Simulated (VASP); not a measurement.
Here is a VASP 6.6.1 calculation.

Contents of INCAR:

```
PREC = Accurate ; ENCUT = 520
EDIFF = 1E-6 ; ISMEAR = 0
SIGMA = 0.1 ; LREAL = False
LASPH = True ; NELM = 60
ALGO = Normal ; ISIF = 2
LWAVE = False ; LCHARG = False
GGA = PE ; NBANDS = 30
```

File KPOINTS:

```
regular mesh
0
Gamma
  12 12 2
```

POSCAR

```
Ag
1.0
    2.9438119908      0.0000000000      0.0000000000
   -1.4719059954      2.5494159679      0.0000000000
    0.0000000000      0.0000000000      9.5565014468
Ag
4
Direct
    0.0000000000      0.0000000000      0.0000000000
    0.3333333333      0.6666666667      0.2500000000
    0.0000000000      0.0000000000      0.5000000000
    0.6666666667      0.3333333333      0.7500000000
```

Potentials or basis: VASP PAW PBE potentials, release 64 (Ag).

The run is started by

```console
$ cat potpaw_PBE.64/Ag/POTCAR > POTCAR
$ mpirun -np 1 vasp_std > vasp.out
```

(1) What does it give for the pressure?

(2) Estimate the band gap on the k mesh.

## Answers

(1) -0.2 GPa.

(2) zero (bands 22 and 23 overlap by 6.28 eV).

Run time: the PBE single point behind this (4 atoms in its input) needed 38 s on one MPI rank of AMD EPYC 9R45 (Zen 5). The host was shared with other jobs, which can slow a run.
